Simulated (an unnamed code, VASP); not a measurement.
# One calculation of FeCo, two programs

```
Fe Co
1.0
     2.84552    0.00000    0.00000
     0.00000    2.84552    0.00000
     0.00000    0.00000    2.84552
Fe Co
1 1
Direct
  0.50000 0.50000 0.50000
  0.00000 0.00000 0.00000
```

Alike in both runs: task single point; functional PBE; k mesh 16 × 16 × 16; occupations gaussian, width 0.05 eV; collinear spin.

```csv
,VASP,unnamed code
version,VASP 6.6.1,unnamed code
potentials or method,"VASP PAW PBE potentials, release 64 (Fe, Co)","scalar-relativistic, plane waves, PAW"
plane-wave cutoff (eV),600,420
valence electrons in the cell,17,33
```

```tsv
	VASP	unnamed code	unnamed code less VASP
gap on the k mesh at the Fermi level (eV)	none	none	-
pressure (GPa)	-0.6	0.0	+0.57
net moment per atom (μB)	2.27	2.28	+0.007
size of the moment on the site where the two differ most (μB)	1.77	1.84	+0.070
```

Site moments also hang on the region over which each program counts them. A gap of «none» marks a metal or a gap that the smearing closes. VASP's potentials hold 17 valence electrons a cell and the unnamed code's 33, so a difference there can come from the potentials and not from the codes.

Time and hardware:

|  | VASP | unnamed code |
| --- | --- | --- |
| wall time | not given | 7.8 s |
| run on | 1 core | 2 threads |
| processor | Intel Xeon 6975P-C (Granite Rapids) | Arm Neoverse V2 |
| launch command | `mpirun -np 1 vasp_std > vasp.out` | `dft run input.yaml --threads 2 --pin off --max-ram 5120MiB --backend cpu --events-out ev --progress --plain --runs-dir out` |

Each run was timed once on a host shared with other jobs, which can slow it. A time includes anything else that the run computed. The unnamed code was a development build.
